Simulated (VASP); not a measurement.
# SbP5 (P-62m) in VASP: a series of runs

Runs on SbP5. Level: PBE. Tasks: single point, relaxation of cell and atoms.

Program: VASP 6.6.1. These are calculated values, not measurements. Logs are shortened: lines on timing, memory, paths and dates and some standing lists are left out, and cuts for length are marked.

**1. The cell of the first run**

The structure is hexagonal, space group P-62m (No. 189). The conventional cell has a = 4.979 Å, b = 4.979 Å, c = 5.448 Å, α = 90.00°, β = 90.00°, γ = 120.00°. Sb (site symmetry -62m) has 12 P at 2.87 to 3.01 Å within 3.8 Å. P (site symmetry m2m) has 2 P at 2.23 Å and 2 Sb at 3.01 Å within 3.1 Å. Within 3.8 Å of P (site symmetry -6) lie 9 P at 2.87 to 3.31 Å and 3 Sb at 2.87 Å.

The cell was generated, and may not be a known phase.

**2. Single point, PBE**

INCAR reads:

```
SYSTEM = SbP5
PREC = Accurate
ENCUT = 520
EDIFF = 1E-6
ISMEAR = 0
SIGMA = 0.1
LREAL = .False.
LASPH = .True.
NELM = 80
ALGO = Normal
ISIF = 2
LWAVE = .False.
LCHARG = .True.
GGA = PE
LELF = .True.
LVHAR = .True.
NBANDS = 24
```

KPOINTS reads:

```
Automatic mesh
0
Gamma
  12 12 8
  0 0 0
```

POSCAR reads:

```
SbP5
1.0
    4.9794023419      0.0000000000      0.0000000000
   -2.4897011709      4.3122889237      0.0000000000
    0.0000000000      0.0000000000      5.4481234830
Sb P
1 5
Direct
    0.0000000000      0.0000000000      0.0000000000
    0.7418422887      0.0000000000      0.5000000000
    0.2581577113      0.2581577113      0.5000000000
    0.0000000000      0.7418422887      0.5000000000
    0.6666666667      0.3333333333      0.0000000000
    0.3333333333      0.6666666667      0.0000000000
```

Potentials or basis: VASP PAW PBE potentials, release 64 (Sb, P).

Started as:

```
$ cat potpaw_PBE.64/Sb/POTCAR potpaw_PBE.64/P/POTCAR > POTCAR
$ mpirun -np 1 vasp_std > vasp.out
```

OUTCAR:

```text
SYSTEM = SbP5
   PREC = Accurate
   ENCUT = 520
   EDIFF = 1E-6
   ISMEAR = 0
   LREAL = .False.
   LASPH = .True.
   NELM = 80
   ISIF = 2
   GGA = PE

 ion  position               nearest neighbor table
   1  0.000  0.000  0.000-   5 2.87   6 2.87   6 2.87   5 2.87   5 2.87   6 2.87   4 3.01   4 3.01
                             3 3.01   3 3.01   2 3.01   2 3.01
   2  0.742  0.000  0.500-   4 2.23   3 2.23   1 3.01   1 3.01
   3  0.258  0.258  0.500-   4 2.23   2 2.23   1 3.01   1 3.01
   4  0.000  0.742  0.500-   3 2.23   2 2.23   1 3.01   1 3.01
   5  0.667  0.333  0.000-   6 2.87   1 2.87   6 2.87   1 2.87   1 2.87   6 2.87
   6  0.333  0.667  0.000-   5 2.87   1 2.87   5 2.87   1 2.87   1 2.87   5 2.87

  LATTYP: Found a hexagonal cell.
 ALAT       =     4.9794023419
 C/A-ratio  =     1.0941320080

  Lattice vectors:

 A1 = (   4.9794023419,   0.0000000000,   0.0000000000)
 A2 = (  -2.4897011709,   4.3122889237,   0.0000000000)
 A3 = (   0.0000000000,   0.0000000000,   5.4481234830)

Analysis of symmetry for initial positions (statically):
=====================================================================
 Subroutine PRICEL returns:
 Original cell was already a primitive cell.

 Routine SETGRP: Setting up the symmetry group for a
 hexagonal supercell.

 Subroutine GETGRP returns: Found 12 space group operations
 (whereof 12 operations were pure point group operations)
 out of a pool of 24 trial point group operations.

The static configuration has the point symmetry D_3h.

Analysis of symmetry for dynamics (positions and initial velocities):
=====================================================================
 Subroutine PRICEL returns:
 Original cell was already a primitive cell.

 Routine SETGRP: Setting up the symmetry group for a
 hexagonal supercell.

 Subroutine GETGRP returns: Found 12 space group operations
 (whereof 12 operations were pure point group operations)
 out of a pool of 24 trial point group operations.

The dynamic configuration has the point symmetry D_3h.

 Subroutine INISYM returns: Found 12 space group operations
 (whereof 12 operations are pure point group operations),
 and found     1 'primitive' translations

----------------------------------------------------------------------------------------

                                     Primitive cell

  volume of cell :     116.9855

  direct lattice vectors                    reciprocal lattice vectors
     4.979402342  0.000000000  0.000000000     0.200827314  0.115947704  0.000000000
    -2.489701171  4.312288924  0.000000000     0.000000000  0.231895408  0.000000000
     0.000000000  0.000000000  5.448123483     0.000000000  0.000000000  0.183549437

  length of vectors
     4.979402342  4.979402342  5.448123483     0.231895408  0.231895408  0.183549437

  position of ions in fractional coordinates (direct lattice)
     0.000000000  0.000000000  0.000000000
     0.741842289  0.000000000  0.500000000
     0.258157711  0.258157711  0.500000000
     0.000000000  0.741842289  0.500000000
     0.666666667  0.333333333  0.000000000
     0.333333333  0.666666667  0.000000000

  ion indices of the primitive-cell ions
   primitive index   ion index
                 1           1
                 2           2
                 3           3
                 4           4
                 5           5
                 6           6

----------------------------------------------------------------------------------------

 KPOINTS: Automatic mesh

Automatic generation of k-mesh.
 Grid dimensions read from file:
 generate k-points for:   12   12    8

 Generating k-lattice:

  Cartesian coordinates                     Fractional coordinates (reciprocal lattice)
     0.016735610  0.009662309  0.000000000     0.083333333  0.000000000  0.000000000
     0.000000000  0.019324617  0.000000000     0.000000000  0.083333333  0.000000000
     0.000000000  0.000000000  0.022943680     0.000000000  0.000000000  0.125000000

  Length of vectors
     0.019324617  0.019324617  0.022943680

  Shift w.r.t. Gamma in fractional coordinates (k-lattice)
     0.000000000  0.000000000  0.000000000

 Subroutine IBZKPT returns following result:
 ===========================================

 Found     95 irreducible k-points:

 Following reciprocal coordinates:
            Coordinates               Weight
  0.000000  0.000000  0.000000      1.000000
  0.083333  0.000000  0.000000      6.000000
  0.166667 -0.000000  0.000000      6.000000
  0.250000 -0.000000  0.000000      6.000000
  0.333333  0.000000  0.000000      6.000000
  0.416667 -0.000000  0.000000      6.000000
[... 16 lines left out ...]
  0.250000 -0.000000  0.125000     12.000000
  0.333333  0.000000  0.125000     12.000000
 [... further k-points ...]
   k-points           NKPTS =     95   k-points in BZ     NKDIM =     95   number of bands    NBANDS=     24
   number of dos      NEDOS =    301   number of ions     NIONS =      6
   total plane-waves  NPLWV =  67200
   dimension x,y,z NGX =    40 NGY =   40 NGZ =   42
   dimension x,y,z NGXF=    80 NGYF=   80 NGZF=   84
   ions per type =               1   5
   NGX,Y,Z   is equivalent  to a cutoff of  13.35, 13.35, 12.82 a.u.
   NGXF,Y,Z  is equivalent  to a cutoff of  26.71, 26.71, 25.63 a.u.
 SYSTEM =  SbP5
   PREC   = accura    normal or accurate (medium, high low for compatibility)
   ISTART =      0    job   : 0-new  1-cont  2-samecut
   ICHARG =      2    charge: 1-file 2-atom 10-const
   ISPIN  =      1    spin polarized calculation?
   LNONCOLLINEAR =      F non collinear calculations
   LSORBIT =      F    spin-orbit coupling
   LASPH  =      T    aspherical Exc in radial PAW
   ENCUT  =  520.0 eV  38.22 Ry    6.18 a.u.   9.26  9.26 10.13*2*pi/ulx,y,z
   NELM   =     80;   NELMIN=  2; NELMDL= -5     # of ELM steps
   EDIFF  = 0.1E-05   stopping-criterion for ELM
   LREAL  =      F    real-space projection
   EDIFFG = 0.1E-04   stopping-criterion for IOM
   NSW    =      0    number of steps for IOM
   IBRION =     -1    ionic relax: 0-MD 1-quasi-New 2-CG
   NFREE  =      0    steps in history (QN), initial steepest desc. (CG)
   ISIF   =      2    stress and relaxation
   ISYM   =      2    0-nonsym 1-usesym 2-fastsym
   POTIM  = 0.5000    time-step for ionic-motion
   TEBEG  =    0.0;   TEEND  =   0.0 temperature during run
   PSTRESS=    0.0 pullay stress
   NELECT =      30.0000    total number of electrons
   NUPDOWN=      -1.0000    fix difference up-down
   EMIN   =  10.00;   EMAX   =-10.00  energy-range for DOS
   EFERMI =   0.00;   METHOD = LEGACY
   ISMEAR =     0;   SIGMA  =   0.10  broadening in eV -4-tet -1-fermi 0-gaus
   EFERMI_NEDOS =   21; number of points for ismear=-14 and -15
   IALGO  =     38    algorithm
   IMIX   =      4    mixing-type and parameters
     AMIX     =   0.40;   BMIX     =  1.00
     AMIX_MAG =   1.60;   BMIX_MAG =  1.00
  volume/ion in A,a.u.               =      19.50       131.58
  Fermi-wavevector in a.u.,A,eV,Ry     =   1.040091  1.965487 14.718630  1.081789
  Thomas-Fermi vector in A             =   2.174651
   LORBIT       =      0    0 simple, 1 ext, 2 COOP (PROOUT), +10 PAW based schemes
   GGA     = PE    functional components
   LHFCALC =     F    Hartree Fock is set to
   AEXX    =    0.0000 exact exchange contribution
   IVDW    =     0    specifies the selected vdW correction
   LEPSILON=     F    determine dielectric tensor
   LRPA    =     F    only Hartree local field effects (RPA)
 non-spin polarized calculation
 Gauss-broadening in eV      SIGMA  =   0.10
  energy-cutoff  :      520.00
  volume of cell :      116.99
 maximum number of plane-waves:      3176
 NGX is ok and might be reduce to    40

 number of electron      30.0000003 magnetization

 Free energy of the ion-electron system (eV)
  ---------------------------------------------------
  ext. energy  EPLUGINS =         0.00000000
  ---------------------------------------------------
  free energy    TOTEN  =       -26.81376826 eV

  energy without entropy =      -26.79961517  energy(sigma->0) =      -26.80669172

 E-fermi :   7.1472     XC(G=0): -10.3155

 val. band max:        7.1388197340   @ k =   0.0000   0.0000   0.1250
 cond. band min:       7.1667576519   @ k =   0.5000  -0.0000   0.0000
 fundamental gap:      0.0279379179
 Fermi energy:         7.1472049520

 k-point     1 :       0.0000    0.0000    0.0000
  band No.  band energies     occupation
      1      -7.7955      2.00000
      2      -4.9536      2.00000
      3      -0.9352      2.00000
      4      -0.9352      2.00000
      5      -0.7417      2.00000
      6       0.0571      2.00000
[... 16 lines left out ...]
     23      12.9497      0.00000
     24      12.9497      0.00000

 k-point     2 :       0.0833    0.0000    0.0000
  band No.  band energies     occupation
      1      -7.7618      2.00000
      2      -4.9236      2.00000
      3      -1.2392      2.00000
      4      -1.0620      2.00000
      5      -0.7733      2.00000
      6       0.1711      2.00000
[... 16 lines left out ...]
     23      12.4913      0.00000
     24      12.7697      0.00000

 k-point     3 :       0.1667   -0.0000    0.0000
  band No.  band energies     occupation
      1      -7.6646      2.00000
      2      -4.8390      2.00000
      3      -1.8347      2.00000
      4      -1.3049      2.00000
      5      -0.8884      2.00000
      6       0.1168      2.00000
[... 16 lines left out ...]
     23      12.3062      0.00000
     24      12.5270      0.00000

 k-point     4 :       0.2500   -0.0000    0.0000
  band No.  band energies     occupation
      1      -7.5176      2.00000
      2      -4.7184      2.00000
      3      -2.4434      2.00000
      4      -1.5404      2.00000
      5      -1.0605      2.00000
      6      -0.2562      2.00000
[... 16 lines left out ...]
     23      12.2850      0.00000
     24      12.9394      0.00000

 k-point     5 :       0.3333    0.0000    0.0000
  band No.  band energies     occupation
      1      -7.3485      2.00000
      2      -4.5999      2.00000
      3      -2.9396      2.00000
      4      -1.7112      2.00000
      5      -1.2593      2.00000
      6      -0.6837      2.00000
[... 16 lines left out ...]
     23      11.4206      0.00000
     24      12.3819      0.00000

 k-point     6 :       0.4167   -0.0000    0.0000
  band No.  band energies     occupation
      1      -7.2050      2.00000
      2      -4.5334      2.00000
      3      -3.2384      2.00000
      4      -1.7842      2.00000
      5      -1.4836      2.00000
      6      -0.9589      2.00000
[... 16 lines left out ...]
     23      11.4597      0.00000
     24      11.7446      0.00000
[... 379 lines left out ...]
 k-point    21 :       0.0833    0.0000    0.1250
  band No.  band energies     occupation
      1      -7.7092      2.00000
      2      -5.0711      2.00000
      3      -1.2333      2.00000
      4      -1.0341      2.00000
      5      -0.7677      2.00000
      6      -0.1002      2.00000
[... 16 lines left out ...]
     23      12.5567      0.00000
     24      12.8273      0.00000

 k-point    22 :       0.1667   -0.0000    0.1250
  band No.  band energies     occupation
      1      -7.6137      2.00000
      2      -4.9736      2.00000
      3      -1.8364      2.00000
      4      -1.2850      2.00000
      5      -0.8880      2.00000
      6      -0.1239      2.00000
[... 16 lines left out ...]
     23      12.5069      0.00000
     24      12.7398      0.00000

 k-point    23 :       0.2500   -0.0000    0.1250
  band No.  band energies     occupation
      1      -7.4697      2.00000
      2      -4.8262      2.00000
      3      -2.4579      2.00000
      4      -1.5367      2.00000
      5      -1.0663      2.00000
      6      -0.4610      2.00000
[... 16 lines left out ...]
     23      12.1974      0.00000
     24      12.9385      0.00000

 k-point    24 :       0.3333    0.0000    0.1250
  band No.  band energies     occupation
      1      -7.3049      2.00000
      2      -4.6586      2.00000
      3      -2.9875      2.00000
      4      -1.7373      2.00000
      5      -1.2854      2.00000
      6      -0.8414      2.00000
[... 16 lines left out ...]
     23      11.3636      0.00000
     24      12.2629      0.00000

 [... further k-points ...]
[... 5 lines left out ...]
  --------------------------------------------------------------------------------------
  -------------------------------------------------------------------------------------
  Total       -0.2115025     -0.2115025     -0.1016151     -0.0000000     -0.0000000      0.0000000
  in kB       -2.8966366     -2.8966366     -1.3916719     -0.0000000     -0.0000000      0.0000000
  external PRESSURE =      -2.3949817 kB  Pullay stress =       0.0000000 kB

 VOLUME and BASIS-vectors are now :
 -----------------------------------------------------------------------------
  energy-cutoff  :      520.00
  volume of cell :      116.99
      direct lattice vectors                 reciprocal lattice vectors
     4.979402342  0.000000000  0.000000000     0.200827314  0.115947704  0.000000000
    -2.489701171  4.312288924  0.000000000     0.000000000  0.231895408  0.000000000
     0.000000000  0.000000000  5.448123483     0.000000000  0.000000000  0.183549437

 POSITION                                       TOTAL-FORCE (eV/Angst)
 -----------------------------------------------------------------------------------
      0.00000      0.00000      0.00000         0.000000      0.000000     -0.000000
      3.69393      0.00000      2.72406         0.091150      0.000000     -0.000000
      0.64274      1.11325      2.72406        -0.045575     -0.078938      0.000000
     -1.84697      3.19904      2.72406        -0.045575      0.078938     -0.000000
      2.48970      1.43743      0.00000         0.000000     -0.000000     -0.000000
     -0.00000      2.87486      0.00000         0.000000      0.000000     -0.000000
 -----------------------------------------------------------------------------------
    total drift:                               -0.000000     -0.000000      0.000000

  FREE ENERGIE OF THE ION-ELECTRON SYSTEM (eV)
  ---------------------------------------------------
  free  energy   TOTEN  =       -26.8137682591 eV

  energy  without entropy=      -26.7996151710  energy(sigma->0) =      -26.80669172
```

Wall time 3.8 min (1 thread of Intel Xeon Platinum 8375C at 2.90GHz (Ice Lake), shared host); peak memory 0.38 GiB.

Results:

```yaml
Free_energy: -26.8138 eV
Pressure: -0.2 GPa
Largest_force: 0.091 eV/Å
Band_gap_on_the_k_mesh: zero (bands 15 and 16 overlap by 2.15 eV)
```

Forces in eV/Å, atoms in the order of the input:
```
Sb   0.000  0.000  0.000
P    0.091  0.000  0.000
P   -0.046 -0.079  0.000
P   -0.046  0.079  0.000
P    0.000  0.000  0.000
P    0.000  0.000  0.000
```

Stress tensor (GPa, compression positive):
```
-0.29  0.00  0.00
 0.00 -0.29  0.00
 0.00  0.00 -0.14
```

Caveat: spin-orbit coupling is left out, which moves the levels of the heavy elements.

**3. Relaxation of cell and atoms, PBE**

This run uses another cell than the first one, of 19.34 Å³/atom.

INCAR reads:

```
PREC = Accurate ; ENCUT = 600
EDIFF = 1E-6 ; ISMEAR = 0
SIGMA = 0.1 ; LREAL = F
LASPH = T ; NELM = 60
ALGO = Normal ; ISIF = 3
LWAVE = F ; LCHARG = F
GGA = PE ; IBRION = 2
NSW = 100 ; EDIFFG = -0.01
```

KPOINTS reads:

```
regular mesh
0
Gamma
  12 12 8
```

POSCAR reads:

```
SbP5
1.0
    4.9827455702      0.0000000000      0.0000000000
   -2.4913727851      4.3151842444      0.0000000000
    0.0000000000      0.0000000000      5.3965988584
Sb P
1 5
Direct
    0.0000000000      0.0000000000      0.0000000000
    0.7417635851      0.0000000000      0.5000000000
    0.2582364149      0.2582364149      0.5000000000
    0.0000000000      0.7417635851      0.5000000000
    0.6666666667      0.3333333333      0.0000000000
    0.3333333333      0.6666666667      0.0000000000
```

Potentials or basis: VASP PAW PBE potentials, release 64 (Sb, P).

Started as:

```
$ cat potpaw_PBE.64/Sb/POTCAR potpaw_PBE.64/P/POTCAR > POTCAR
$ mpirun -np 1 vasp_std > vasp.out
```

It took 11 min on 1 thread of Intel Xeon Platinum 8375C at 2.90GHz (Ice Lake), shared host; peak memory 0.43 GiB.

Results (log left out):

| Item | Value |
| --- | --- |
| Free energy | -26.8145 eV |
| Relaxed volume | 19.49 Å³/atom |
| Relaxed cell | a = 4.980 Å, b = 4.980 Å, c = 5.446 Å, α = 90.00°, β = 90.00°, γ = 120.00° |
| Space group after relaxing (to 0.1 Å) | P-62m (No. 189) |
| Energy gained by relaxing | 0.4 meV/atom |
| Ionic steps | 5 |
| Pressure after relaxing | 0.0 GPa |
| Largest force after relaxing | 0.007 eV/Å |
| Band gap on the k mesh | zero (bands 15 and 16 overlap by 2.13 eV) |

Forces in eV/Å, atoms in the order of the input:
```
Sb   0.000  0.000  0.000
P   -0.007  0.000  0.000
P    0.003  0.006  0.000
P    0.003 -0.006  0.000
P    0.000  0.000  0.000
P    0.000  0.000  0.000
```

Step by step:
| step | energy change (eV) | largest force (eV/Å) | pressure (GPa) | volume (Å³) |
| --- | --- | --- | --- | --- |
| 1 | 0.0000 | 0.0573 | 0.14 | 116.03 |
| 2 | -0.0017 | 0.0059 | 0.18 | 116.32 |
| 3 | -0.0022 | 0.0622 | 0.23 | 116.57 |
| 4 | -0.0022 | 0.0440 | -0.25 | 117.30 |
| 5 | -0.0026 | 0.0066 | -0.03 | 116.95 |

Final structure:
```cif
data_structure
_symmetry_space_group_name_H-M 'P 1'
_symmetry_Int_Tables_number 1
_cell_length_a 4.9796
_cell_length_b 4.9796
_cell_length_c 5.4460
_cell_angle_alpha 90.000
_cell_angle_beta 90.000
_cell_angle_gamma 120.000
_cell_volume 116.95
loop_
_atom_site_label
_atom_site_type_symbol
_atom_site_fract_x
_atom_site_fract_y
_atom_site_fract_z
_atom_site_occupancy
Sb1 Sb 0.00000 0.00000 0.00000 1
P1 P 0.74262 0.00000 0.50000 1
P2 P 0.25738 0.25738 0.50000 1
P3 P 0.00000 0.74262 0.50000 1
P4 P 0.66667 0.33333 0.00000 1
P5 P 0.33333 0.66667 0.00000 1
```

Levels at points of the mesh, in eV from the Fermi level:
```
           k point  band 11  band 12  band 13  band 14  band 15  band 16  band 17  band 18  band 19
(0.00, 0.00, 0.00)    -3.15    -3.15    -2.28    -2.28    -1.07    -0.34    -0.34     0.17     0.17
(0.50, 0.00, 0.00)    -1.94    -1.63    -1.32    -0.57    -0.15     0.02     1.28     2.01     2.21
(0.00, 0.00, 0.50)    -3.69    -3.48    -3.48    -2.62    -2.26    -1.56     1.72     1.73     1.73
(0.50, 0.00, 0.50)    -1.43    -1.31    -0.97    -0.87    -0.15     0.41     0.57     0.95     1.26
```

Caveat: the highest band is partly filled, so the run has too few bands; spin-orbit coupling is left out, which moves the levels of the heavy elements.

The gap in the log of VASP goes by the Fermi energy; the results here count the filled bands.